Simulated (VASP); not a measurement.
A run of VASP 6.6.1 is set up as follows.

INCAR

```
SYSTEM = Nb
ALGO = Normal ; EDIFF = 1E-6
ENCUT = 400 ; GGA = PE
GGA_COMPAT = .False. ; ISIF = 2
ISMEAR = 1 ; LASPH = .True.
LCHARG = .True. ; LELF = .True.
LREAL = .False. ; LVHAR = .True.
LWAVE = .False. ; NBANDS = 20
NELM = 120 ; PREC = Accurate
SIGMA = 0.02
```

The input KPOINTS:

```
k-points
0
Gamma
  1 1 1
  0 0 0
```

The input POSCAR:

```
Nb
1.0
    8.0000000000      0.0000000000      0.0000000000
    0.0000000000      8.3000000000      0.0000000000
    0.0000000000      0.0000000000      8.6000000000
Nb
2
Direct
    0.5000000000      0.4819280000      0.3430230000
    0.5000000000      0.4819280000      0.5872090000
```

Potentials or basis: VASP PAW PBE potentials, release 64 (Nb_sv).

The run is started by

```console
$ cat potpaw_PBE.64/Nb_sv/POTCAR > POTCAR
$ mpirun -np 1 vasp_gam > vasp.out
```

Task: Predict the largest force.

Result: 0.818 eV/Å.

Task: What does it give for the gap between the frontier levels?

Result: 0.17 eV.

Forces in eV/Å, atoms in the order of the input:
```
Nb   0.000  0.000  0.818
Nb   0.000  0.000 -0.818
```

The PBE single point behind this (2 atoms in its input) took 24 s (wall time) on one MPI rank of Intel Xeon Platinum 8488C (Sapphire Rapids). The host was shared with other jobs, which can slow a run.
